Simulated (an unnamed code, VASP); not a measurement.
# Two plane-wave programs on Ga4AsP3

```
CELL_PARAMETERS angstrom
3.82405 0.00000 0.00000
0.00000 3.82405 0.00000
0.00000 0.00000 10.81605
ATOMIC_POSITIONS crystal
Ga 0.50000 0.00000 0.62500
Ga 0.00000 0.50000 0.87500
Ga 0.50000 0.00000 0.12500
Ga 0.00000 0.50000 0.37500
P 0.00000 0.00000 0.00000
P 0.50000 0.50000 0.25000
P 0.50000 0.50000 0.75000
As 0.00000 0.00000 0.50000
```

Alike in both runs: task relaxation of cell and atoms; functional PBE; k mesh 4 × 4 × 2; occupations gaussian, width 0.1 eV; no spin polarisation.

```csv
,VASP,unnamed code
version,VASP 6.6.1,unnamed code
potentials or method,"VASP PAW PBE potentials, release 64 (Ga_d, P, As)","scalar-relativistic, plane waves, PAW"
plane-wave cutoff (eV),600,420
valence electrons in the cell,72,82
```

The unnamed code gave:

* gap on the k mesh at the Fermi level, each at its own relaxed structure (eV): 1.17
* relaxed volume (Å³/atom): 21.53
* relaxed length of the cell vector where the two differ most in proportion (Å): 3.949

Problem. What did VASP give for the same quantities?

Solution. gap on the k mesh at the Fermi level, each at its own relaxed structure (eV): 1.14; relaxed volume (Å³/atom): 21.57; relaxed length of the cell vector where the two differ most in proportion (Å): 3.956.

VASP's potentials hold 72 valence electrons a cell and the unnamed code's 82, so a difference there can come from the potentials and not from the codes.

Cost of the runs:

- unnamed code: 19 s of wall time on 1 thread of an Intel Xeon 6975P-C (Granite Rapids), started by `dft run input.yaml --threads 1 --pin off --max-ram 2560MiB --backend cpu --events-out ev --progress --plain --runs-dir out`.

Each run was timed once on a shared host, so it is rough. The unnamed code's time covers its whole relaxation, of 4 steps. The unnamed code was a development build.
